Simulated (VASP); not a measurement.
# InP (F-43m) in VASP: a series of runs

The runs below take InP through single point, relaxation of cell and atoms, with LDA.

Program: VASP 6.6.1. These are calculated values, not measurements. Logs are shortened: lines on timing, memory, paths and dates and some standing lists are left out, and cuts for length are marked.

**1. The cell of the first run**

It takes space group F-43m (No. 216, cubic). The conventional cell has a = 5.827 Å, b = 5.827 Å, c = 5.827 Å, α = 90.00°, β = 90.00°, γ = 90.00°. In (site symmetry -43m) has 4 P at 2.52 Å within 3.3 Å. P (site symmetry -43m) has 4 In at 2.52 Å within 3.3 Å.

**2. Single point, LDA**

INCAR reads:

```
SYSTEM = InP
PREC     = Accurate       ! precision mode
ENCUT    = 520            ! plane-wave cutoff, eV
EDIFF    = 1E-6           ! SCF threshold, eV
ISMEAR   = -1             ! smearing method
SIGMA    = 0.1            ! smearing width, eV
LREAL    = .False.        ! projectors in reciprocal space
LASPH    = .True.         ! aspherical terms in the spheres
NELM     = 80             ! most SCF steps
ALGO     = Normal         ! electronic algorithm
ISIF     = 2              ! what is computed and relaxed
LWAVE    = .False.        ! write WAVECAR
LCHARG   = .False.        ! write CHGCAR
NBANDS   = 16             ! bands
```

KPOINTS reads:

```
regular mesh
0
Gamma
  14 14 14
  0 0 0
```

POSCAR reads:

```
InP
1.0
    0.0000000000      2.9136709924      2.9136709924
    2.9136709924      0.0000000000      2.9136709924
    2.9136709924      2.9136709924      0.0000000000
In P
1 1
Direct
    0.0000000000      0.0000000000      0.0000000000
    0.7500000000      0.7500000000      0.7500000000
```

Potentials or basis: VASP PAW LDA potentials, release 64 (In_d, P).

The run is started by

```
$ cat potpaw_LDA.64/In_d/POTCAR potpaw_LDA.64/P/POTCAR > POTCAR
$ mpirun -np 1 vasp_std > vasp.out
```

OUTCAR:

```text
SYSTEM = InP
   PREC = Accurate
   ENCUT = 520
   EDIFF = 1E-6
   ISMEAR = -1
   LREAL = .False.
   LASPH = .True.
   NELM = 80
   ISIF = 2

 ion  position               nearest neighbor table
   1  0.000  0.000  0.000-   2 2.52   2 2.52   2 2.52   2 2.52
   2  0.750  0.750  0.750-   1 2.52   1 2.52   1 2.52   1 2.52

  LATTYP: Found a face centered cubic cell.
 ALAT       =     5.8273419848

  Lattice vectors:

 A1 = (   0.0000000000,   2.9136709924,   2.9136709924)
 A2 = (   2.9136709924,   0.0000000000,   2.9136709924)
 A3 = (   2.9136709924,   2.9136709924,   0.0000000000)

Analysis of symmetry for initial positions (statically):
=====================================================================
 Subroutine PRICEL returns:
 Original cell was already a primitive cell.

 Routine SETGRP: Setting up the symmetry group for a
 face centered cubic supercell.

 Subroutine GETGRP returns: Found 24 space group operations
 (whereof 24 operations were pure point group operations)
 out of a pool of 48 trial point group operations.

The static configuration has the point symmetry T_d .

Analysis of symmetry for dynamics (positions and initial velocities):
=====================================================================
 Subroutine PRICEL returns:
 Original cell was already a primitive cell.

 Routine SETGRP: Setting up the symmetry group for a
 face centered cubic supercell.

 Subroutine GETGRP returns: Found 24 space group operations
 (whereof 24 operations were pure point group operations)
 out of a pool of 48 trial point group operations.

The dynamic configuration has the point symmetry T_d .

 Subroutine INISYM returns: Found 24 space group operations
 (whereof 24 operations are pure point group operations),
 and found     1 'primitive' translations

----------------------------------------------------------------------------------------

                                     Primitive cell

  volume of cell :      49.4711

  direct lattice vectors                    reciprocal lattice vectors
     0.000000000  2.913670992  2.913670992    -0.171604825  0.171604825  0.171604825
     2.913670992  0.000000000  2.913670992     0.171604825 -0.171604825  0.171604825
     2.913670992  2.913670992  0.000000000     0.171604825  0.171604825 -0.171604825

  length of vectors
     4.120553034  4.120553034  4.120553034     0.297228275  0.297228275  0.297228275

  position of ions in fractional coordinates (direct lattice)
     0.000000000  0.000000000  0.000000000
     0.750000000  0.750000000  0.750000000

  ion indices of the primitive-cell ions
   primitive index   ion index
                 1           1
                 2           2

----------------------------------------------------------------------------------------

 KPOINTS: regular mesh

Automatic generation of k-mesh.
 Grid dimensions read from file:
 generate k-points for:   14   14   14

 Generating k-lattice:

  Cartesian coordinates                     Fractional coordinates (reciprocal lattice)
    -0.012257487  0.012257487  0.012257487     0.071428571  0.000000000  0.000000000
     0.012257487 -0.012257487  0.012257487     0.000000000  0.071428571  0.000000000
     0.012257487  0.012257487 -0.012257487     0.000000000  0.000000000  0.071428571

  Length of vectors
     0.021230591  0.021230591  0.021230591

  Shift w.r.t. Gamma in fractional coordinates (k-lattice)
     0.000000000  0.000000000  0.000000000

 Subroutine IBZKPT returns following result:
 ===========================================

 Found    104 irreducible k-points:

 Following reciprocal coordinates:
            Coordinates               Weight
  0.000000  0.000000  0.000000      1.000000
  0.071429  0.000000  0.000000      8.000000
  0.142857  0.000000  0.000000      8.000000
  0.214286  0.000000  0.000000      8.000000
  0.285714  0.000000  0.000000      8.000000
  0.357143  0.000000  0.000000      8.000000
[... 16 lines left out ...]
  0.214286  0.142857  0.000000     24.000000
  0.285714  0.142857  0.000000     24.000000
 [... further k-points ...]
   k-points           NKPTS =    104   k-points in BZ     NKDIM =    104   number of bands    NBANDS=     16
   number of dos      NEDOS =    301   number of ions     NIONS =      2
   total plane-waves  NPLWV =  32768
   dimension x,y,z NGX =    32 NGY =   32 NGZ =   32
   dimension x,y,z NGXF=    64 NGYF=   64 NGZF=   64
   ions per type =               1   1
   NGX,Y,Z   is equivalent  to a cutoff of  12.91, 12.91, 12.91 a.u.
   NGXF,Y,Z  is equivalent  to a cutoff of  25.82, 25.82, 25.82 a.u.
 SYSTEM =  InP
   PREC   = accura    normal or accurate (medium, high low for compatibility)
   ISTART =      0    job   : 0-new  1-cont  2-samecut
   ICHARG =      2    charge: 1-file 2-atom 10-const
   ISPIN  =      1    spin polarized calculation?
   LNONCOLLINEAR =      F non collinear calculations
   LSORBIT =      F    spin-orbit coupling
   LASPH  =      T    aspherical Exc in radial PAW
   ENCUT  =  520.0 eV  38.22 Ry    6.18 a.u.   7.66  7.66  7.66*2*pi/ulx,y,z
   NELM   =     80;   NELMIN=  2; NELMDL= -5     # of ELM steps
   EDIFF  = 0.1E-05   stopping-criterion for ELM
   LREAL  =      F    real-space projection
   EDIFFG = 0.1E-04   stopping-criterion for IOM
   NSW    =      0    number of steps for IOM
   IBRION =     -1    ionic relax: 0-MD 1-quasi-New 2-CG
   NFREE  =      0    steps in history (QN), initial steepest desc. (CG)
   ISIF   =      2    stress and relaxation
   ISYM   =      2    0-nonsym 1-usesym 2-fastsym
   POTIM  = 0.5000    time-step for ionic-motion
   TEBEG  =    0.0;   TEEND  =   0.0 temperature during run
   PSTRESS=    0.0 pullay stress
   NELECT =      18.0000    total number of electrons
   NUPDOWN=      -1.0000    fix difference up-down
   EMIN   =  10.00;   EMAX   =-10.00  energy-range for DOS
   EFERMI =   0.00;   METHOD = LEGACY
   ISMEAR =    -1;   SIGMA  =   0.10  broadening in eV -4-tet -1-fermi 0-gaus
   EFERMI_NEDOS =   21; number of points for ismear=-14 and -15
   IALGO  =     38    algorithm
   IMIX   =      4    mixing-type and parameters
     AMIX     =   0.40;   BMIX     =  1.00
     AMIX_MAG =   1.60;   BMIX_MAG =  1.00
  volume/ion in A,a.u.               =      24.74       166.92
  Fermi-wavevector in a.u.,A,eV,Ry     =   1.168733  2.208584 18.584686  1.365936
  Thomas-Fermi vector in A             =   2.305215
   LORBIT       =      0    0 simple, 1 ext, 2 COOP (PROOUT), +10 PAW based schemes
   GGA     = CA    functional components
   LHFCALC =     F    Hartree Fock is set to
   AEXX    =    0.0000 exact exchange contribution
   IVDW    =     0    specifies the selected vdW correction
   LEPSILON=     F    determine dielectric tensor
   LRPA    =     F    only Hartree local field effects (RPA)
 non-spin polarized calculation
  energy-cutoff  :      520.00
  volume of cell :       49.47
 maximum number of plane-waves:      1363
   NGX = 15   NGY = 15   NGZ = 15

 number of electron      17.9999998 magnetization

 Free energy of the ion-electron system (eV)
  ---------------------------------------------------
  ext. energy  EPLUGINS =         0.00000000
  ---------------------------------------------------
  free energy    TOTEN  =        -9.67473692 eV

  energy without entropy =       -9.67457786  energy(sigma->0) =       -9.67465739

 E-fermi :   5.6739     XC(G=0):  -9.6857

 val. band max:        5.2001915969   @ k =   0.0000   0.0000   0.0000
 cond. band min:       5.8051293856   @ k =   0.0000   0.0000   0.0000
 fundamental gap:      0.6049377887
 Fermi energy:         5.6738871361

 k-point     1 :       0.0000    0.0000    0.0000
  band No.  band energies     occupation
      1      -9.0225      2.00000
      2      -9.0225      2.00000
      3      -9.0225      2.00000
      4      -8.8585      2.00000
      5      -8.8585      2.00000
      6      -6.4653      2.00000
[... 8 lines left out ...]
     15      14.6796      0.00000
     16      14.6796      0.00000

 k-point     2 :       0.0714    0.0000    0.0000
  band No.  band energies     occupation
      1      -9.0294      2.00000
      2      -9.0197      2.00000
      3      -9.0197      2.00000
      4      -8.8585      2.00000
      5      -8.8585      2.00000
      6      -6.4042      2.00000
[... 8 lines left out ...]
     15      14.3433      0.00000
     16      14.3433      0.00000

 k-point     3 :       0.1429    0.0000    0.0000
  band No.  band energies     occupation
      1      -9.0486      2.00000
      2      -9.0122      2.00000
      3      -9.0122      2.00000
      4      -8.8583      2.00000
      5      -8.8583      2.00000
      6      -6.2248      2.00000
[... 8 lines left out ...]
     15      13.8850      0.00000
     16      14.4672      0.00000

 k-point     4 :       0.2143    0.0000    0.0000
  band No.  band energies     occupation
      1      -9.0752      2.00000
      2      -9.0023      2.00000
      3      -9.0023      2.00000
      4      -8.8571      2.00000
      5      -8.8571      2.00000
      6      -5.9387      2.00000
[... 8 lines left out ...]
     15      13.6925      0.00000
     16      14.3108      0.00000
[... 324 lines left out ...]
 k-point    22 :       0.1429    0.1429    0.0000
  band No.  band energies     occupation
      1      -9.0672      2.00000
      2      -9.0021      2.00000
      3      -9.0021      2.00000
      4      -8.8673      2.00000
      5      -8.8513      2.00000
      6      -6.1459      2.00000
[... 8 lines left out ...]
     15      14.8618      0.00000
     16      15.1217      0.00000

 k-point    23 :       0.2143    0.1429    0.0000
  band No.  band energies     occupation
      1      -9.0884      2.00000
      2      -8.9929      2.00000
      3      -8.9915      2.00000
      4      -8.8711      2.00000
      5      -8.8480      2.00000
      6      -5.9355      2.00000
[... 8 lines left out ...]
     15      14.8070      0.00000
     16      15.7183      0.00000

 k-point    24 :       0.2857    0.1429    0.0000
  band No.  band energies     occupation
      1      -9.1107      2.00000
      2      -8.9852      2.00000
      3      -8.9808      2.00000
      4      -8.8726      2.00000
      5      -8.8446      2.00000
      6      -5.6271      2.00000
[... 8 lines left out ...]
     15      14.8407      0.00000
     16      15.6062      0.00000

 [... further k-points ...]

------------------------ aborting loop because EDIFF is reached ----------------------------------------

  FORCE on cell =-STRESS in cart. coord.  units (eV):
  Direction    XX          YY          ZZ          XY          YZ          ZX
  --------------------------------------------------------------------------------------
  -------------------------------------------------------------------------------------
  Total        0.0021939      0.0021939      0.0021939      0.0000000      0.0000000     -0.0000000
  in kB        0.0710515      0.0710515      0.0710515      0.0000000      0.0000000     -0.0000000
  external PRESSURE =       0.0710515 kB  Pullay stress =       0.0000000 kB

 VOLUME and BASIS-vectors are now :
 -----------------------------------------------------------------------------
  energy-cutoff  :      520.00
  volume of cell :       49.47
      direct lattice vectors                 reciprocal lattice vectors
     0.000000000  2.913670992  2.913670992    -0.171604825  0.171604825  0.171604825
     2.913670992  0.000000000  2.913670992     0.171604825 -0.171604825  0.171604825
     2.913670992  2.913670992  0.000000000     0.171604825  0.171604825 -0.171604825

 POSITION                                       TOTAL-FORCE (eV/Angst)
 -----------------------------------------------------------------------------------
      0.00000      0.00000      0.00000        -0.000000      0.000000     -0.000000
      4.37051      4.37051      4.37051         0.000000     -0.000000      0.000000
 -----------------------------------------------------------------------------------
    total drift:                                0.000000      0.000000     -0.000000

  FREE ENERGIE OF THE ION-ELECTRON SYSTEM (eV)
  ---------------------------------------------------
  free  energy   TOTEN  =        -9.6747369174 eV

  energy  without entropy=       -9.6745778630  energy(sigma->0) =       -9.67465739
```

It took 57 s on 1 thread of Intel Xeon Platinum 8259CL at 2.50GHz (Skylake/Cascade Lake), shared host; peak memory 0.2 GiB.

Results:

- Free energy: -9.6747 eV
- Pressure: 0.0 GPa
- Band gap on the k mesh: 0.60 eV

Caveat: semilocal functionals underestimate gaps, and a narrow one can read as zero; spin-orbit coupling is left out, which moves the levels of the heavy elements.

**3. Relaxation of cell and atoms, LDA**

This run uses another cell than the first one, of 25.17 Å³/atom.

INCAR reads:

```
SYSTEM = InP
PREC = Accurate ; ENCUT = 600
EDIFF = 1E-6 ; ISMEAR = -1
SIGMA = 0.1 ; LREAL = .False.
LASPH = .True. ; NELM = 80
ALGO = Normal ; ISIF = 3
LWAVE = .False. ; LCHARG = .False.
GGA = CA ; IBRION = 2
NSW = 100 ; EDIFFG = -0.002
```

KPOINTS is that of step 2.

POSCAR reads:

```
InP
1.0
    0.0000000000      2.9305000000      2.9305000000
    2.9305000000      0.0000000000      2.9305000000
    2.9305000000      2.9305000000      0.0000000000
In P
1 1
Direct
    0.0000000000      0.0000000000      0.0000000000
    0.7500000000      0.7500000000      0.7500000000
```

Potentials or basis: VASP PAW LDA potentials, release 64 (In_d, P).

The run is started by

```
$ cat potpaw_LDA.64/In_d/POTCAR potpaw_LDA.64/P/POTCAR > POTCAR
$ mpirun -np 1 vasp_std > vasp.out
```

It took 2.4 min on 1 thread of Intel Xeon Platinum 8259CL at 2.50GHz (Skylake/Cascade Lake), shared host; peak memory 0.25 GiB.

The run converged. Its results:

```yaml
Free_energy: -9.6750 eV
Relaxed_volume: 24.76 Å³/atom
Relaxed_cell: a = 4.122 Å, b = 4.122 Å, c = 4.122 Å, α = 60.00°, β = 60.00°, γ = 60.00°
Space_group_after_relaxing_to_0.1_Å: F-43m (No. 216)
Energy_gained_by_relaxing: 1.5 meV/atom
Ionic_steps: 3
Pressure_after_relaxing: 0.0 GPa
Band_gap_on_the_k_mesh: 0.60 eV
```

Step by step:
```
step  energy change (eV)  largest force (eV/Å)  pressure (GPa)  volume (Å³)
   1              0.0000                0.0000           -1.14        50.33
   2             -0.0019                0.0000            0.71        49.04
   3             -0.0030                0.0000            0.01        49.51
```

Final structure:
```cif
data_structure
_symmetry_space_group_name_H-M 'P 1'
_symmetry_Int_Tables_number 1
_cell_length_a 4.1217
_cell_length_b 4.1217
_cell_length_c 4.1217
_cell_angle_alpha 60.000
_cell_angle_beta 60.000
_cell_angle_gamma 60.000
_cell_volume 49.51
loop_
_atom_site_label
_atom_site_type_symbol
_atom_site_fract_x
_atom_site_fract_y
_atom_site_fract_z
_atom_site_occupancy
In1 In 0.00000 0.00000 0.00000 1
P1 P 0.75000 0.75000 0.75000 1
```

Levels at points of the mesh, in eV from the valence-band top:
| k point | band 5 | band 6 | band 7 | band 8 | band 9 | band 10 | band 11 | band 12 | band 13 |
| --- | --- | --- | --- | --- | --- | --- | --- | --- | --- |
| (0.00, 0.00, 0.00) | -14.06 | -11.66 | 0.00 | 0.00 | 0.00 | 0.60 | 3.96 | 3.96 | 3.96 |
| (0.50, 0.00, 0.00) | -14.04 | -9.85 | -5.92 | -1.02 | -1.02 | 1.37 | 4.71 | 4.71 | 6.93 |
| (0.50, 0.50, 0.00) | -14.02 | -9.16 | -5.93 | -2.41 | -2.41 | 1.57 | 2.12 | 9.10 | 9.54 |

Caveat: semilocal functionals underestimate gaps, and a narrow one can read as zero; spin-orbit coupling is left out, which moves the levels of the heavy elements. Zero-point motion and thermal expansion aren't in these numbers.
